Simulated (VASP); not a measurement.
**K2TeCl6: single point with PBE**

K2TeCl6:

```
CELL_PARAMETERS angstrom
7.37777 -0.35261 0.12636
-0.43018 5.41938 -1.49102
-0.47236 0.39613 6.52427
ATOMIC_POSITIONS crystal
Te 0.24938 0.45153 0.38733
K 0.87616 0.46770 0.93083
K 0.24083 0.00243 0.77056
Cl 0.66375 0.85431 0.71870
Cl 0.14872 0.92567 0.24763
Cl 0.49744 0.94371 0.36353
Cl 0.63713 0.42733 0.44632
Cl 0.39507 0.59385 0.02102
Cl 0.82815 0.08530 0.25859
```

```yaml
Program: VASP 6.6.1
Task: single point
Functional: PBE
Potentials_or_basis: VASP PAW PBE potentials, release 64 (Te, K_sv, Cl)
Cutoff: 520 eV
k_mesh: 2 × 3 × 3
Occupations: fermi-dirac, width 0.05 eV
Spin: no spin polarisation
Dipole_correction: no
Further_INCAR_settings: ALGO = Normal; EDIFF = 1e-07; NBANDS = 43
```

```yaml
Pressure: 2.4 GPa
Largest_force: 2.159 eV/Å
Band_gap_on_the_k_mesh: zero (bands 33 and 34 overlap by 0.08 eV)
```

Forces in eV/Å, atoms in the order of the input:
```
Te   0.587  0.423 -0.774
K   -0.549  0.017  0.086
K    0.430  0.078  0.145
Cl   0.719  0.726  1.094
Cl  -0.681  0.389  0.315
Cl  -1.005 -0.272  0.737
Cl  -0.328  0.003 -0.099
Cl  -0.126 -1.764 -1.238
Cl   0.953  0.400 -0.267
```

Stress tensor (GPa, compression positive):
```
 2.29 -1.50  0.15
-1.50  2.76  1.73
 0.15  1.73  2.21
```

Levels at points of the mesh, in eV from the Fermi level:
```tsv
k point	band 29	band 30	band 31	band 32	band 33	band 34	band 35	band 36	band 37	band 38
(0.00, 0.00, 0.00)	-1.47	-1.02	-0.67	-0.34	0.08	0.28	0.63	0.97	3.28	5.36
(0.50, 0.00, 0.00)	-1.19	-0.86	-0.78	-0.45	-0.02	0.03	0.54	0.70	3.81	5.17
```

It took 92 s on 1 thread of Intel(R) Xeon(R) 6975P-C (Granite Rapids), with other jobs on the host, peak memory 0.38 GiB.

Caveat: the k points lie up to 0.43 Å⁻¹ apart; spin-orbit coupling is left out, which moves the levels of the heavy elements.
